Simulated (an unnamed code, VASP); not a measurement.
## One calculation of P5N2, two programs

The input INCAR:

```
PREC = Accurate ; ENCUT = 910
EDIFF = 1E-7 ; ISMEAR = 0
SIGMA = 0.1 ; LREAL = F
LASPH = T ; NELM = 120
ALGO = Normal ; ISIF = 3
LWAVE = F ; LCHARG = F
GGA = PE ; IBRION = 2
NSW = 90 ; EDIFFG = -0.04
GGA_COMPAT = F ; NELMIN = 4
```

KPOINTS

```
regular mesh
0
Gamma
  4 10 4
```

File POSCAR:

```
P5N2
1.0
    3.9554741100      0.0000000000      0.0000000000
    0.0000000000      1.7694503100      0.0000000000
   -0.8778269700      0.0000000000      5.6020862900
P N
5 2
Direct
    0.2141710100      0.0000000000      0.5706959800
    0.7858289900      0.0000000000      0.4293040200
    0.6431190200      0.0000000000      0.7146679600
    0.3568809800      0.0000000000      0.2853320400
    0.5000000000      0.0000000000      0.0000000000
    0.0734870000      0.0000000000      0.8524150100
    0.9265130000      0.0000000000      0.1475849900
```

Input for the unnamed code:

```yaml
crystal:
  lattice:
    - [3.95547411, 0.0, 0.0]
    - [0.0, 1.76945031, 0.0]
    - [-0.87782697, 0.0, 5.60208629]
  atoms:
    - { symbol: P, position: [0.21417101, 0.0, 0.57069598] }
    - { symbol: P, position: [0.78582899, 0.0, 0.42930402] }
    - { symbol: P, position: [0.64311902, 0.0, 0.71466796] }
    - { symbol: P, position: [0.35688098, 0.0, 0.28533204] }
    - { symbol: P, position: [0.5, 0.0, 0.0] }
    - { symbol: "N", position: [0.073487, 0.0, 0.85241501] }
    - { symbol: "N", position: [0.926513, 0.0, 0.14758499] }
basis:
  ecutwfc: 420
kpoints:
  mp_grid: { grid: [4, 10, 4] }
hamiltonian:
  xc: pbe
scf:
  occupations: { method: gaussian, width: 0.1 }
  lower_state_search: "off"
output:
  forces: true
  stress: true
  eigenvalues: true
relax:
  adjacent_minimum: "off"
  f_tol: 0.04
  max_steps: 70
  cell: { stress_tol: 0.4 }
```

Alike in both runs: task relaxation of cell and atoms; functional PBE; k mesh 4 × 10 × 4; occupations gaussian, width 0.1 eV; no spin polarisation.

|  | VASP | unnamed code |
| --- | --- | --- |
| version | VASP 6.6.1 | unnamed code |
| potentials or method | VASP PAW PBE potentials, release 64 (P, N_h), cutoff 910 eV | scalar-relativistic, plane waves, PAW |
| valence electrons in the cell | 35 | 35 |

|  | VASP | unnamed code | unnamed code less VASP |
| --- | --- | --- | --- |
| gap on the k mesh at the Fermi level, each at its own relaxed structure (eV) | none | none | - |
| relaxed volume (Å³/atom) | 11.59 | 12.82 | +1.231 |
| relaxed cell length with the largest relative difference (Å) | 2.472 | 2.591 | +0.1191 |

A gap of «none» marks a metal or a gap that the smearing closes. One of these differences is far larger than is usual between the two programs; its cause wasn't traced.

The k mesh is coarse, so the values compare programs but aren't converged. Noted on VASP's run: the cutoff is short for stress, so the pressure is rough; the volume moved by over 15 %.

How long it took:

|  | unnamed code | VASP |
| --- | --- | --- |
| wall time | 208 s | not given |
| run on | 1 thread | 1 core |
| processor | Arm Neoverse N1 | Intel Xeon Platinum 8259CL (Skylake/Cascade Lake) |
| launch command | `dft run input.yaml --threads 1 --pin off --max-ram 2560MiB --backend cpu --events-out ev --progress --plain --runs-dir out` | `mpirun -np 1 vasp_std > vasp.out` |

Each time is that of a single run on a shared host, so it is rough. The unnamed code's time covers its whole relaxation, of 21 steps. The unnamed code was a development build. These times show the scale of the cost.
